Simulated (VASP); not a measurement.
Input of a VASP 6.6.1 run:

INCAR

```
SYSTEM = YbSe2
ALGO = Normal
EDIFF = 1E-7
ENCUT = 520
GGA = PS
ISIF = 2
ISMEAR = 0
ISPIN = 2
LASPH = .TRUE.
LCHARG = .FALSE.
LMAXMIX = 6
LORBIT = 11
LREAL = .FALSE.
LWAVE = .FALSE.
MAGMOM = 0.05 0 0
NBANDS = 29
NELM = 150
PREC = Accurate
SIGMA = 0.05
```

Contents of KPOINTS:

```
k-points
0
G
  8 8 8
  0 0 0
```

POSCAR

```
YbSe2
1.0
    0.0000000000      3.3402948047      3.3402948047
    3.3736977527      0.0000000000      3.3402948047
    3.3736977527      3.3402948047      0.0000000000
Yb Se
1 2
Direct
    0.0000000000      0.0000000000      0.0000000000
    0.2500000000      0.2500000000      0.2500000000
    0.7500000000      0.7500000000      0.7500000000
```

Potentials or basis: VASP PAW PBE potentials, release 64 (Yb, Se).

Run with:

```bash
$ cat potpaw_PBE.64/Yb/POTCAR potpaw_PBE.64/Se/POTCAR > POTCAR
$ mpirun -np 1 vasp_std > vasp.out
```

Q: Predict the band gap on the k mesh.

A: Zero (filled and empty bands overlap).

Q: What does it give for the net moment?

A: 0.00 μB per cell.

Q: Predict the pressure.

A: -0.5 GPa.

Stress tensor (GPa, compression positive):
```
 0.61  0.00  0.00
 0.00 -1.12  0.00
 0.00  0.00 -1.12
```

Caveat: the PAW data sets were made with another functional, which shifts forces and pressure a little; spin-orbit coupling is left out, which moves the levels of the heavy elements. With open d or f shells a metallic result of PBEsol can be an artefact of self-interaction; +U or a hybrid may open a gap.

Cost: the PBEsol single point behind this (3 atoms in its input) took 13 min of wall time on one MPI rank of Intel Xeon Platinum 8259CL (Skylake/Cascade Lake). The host was shared, so the time is rough.
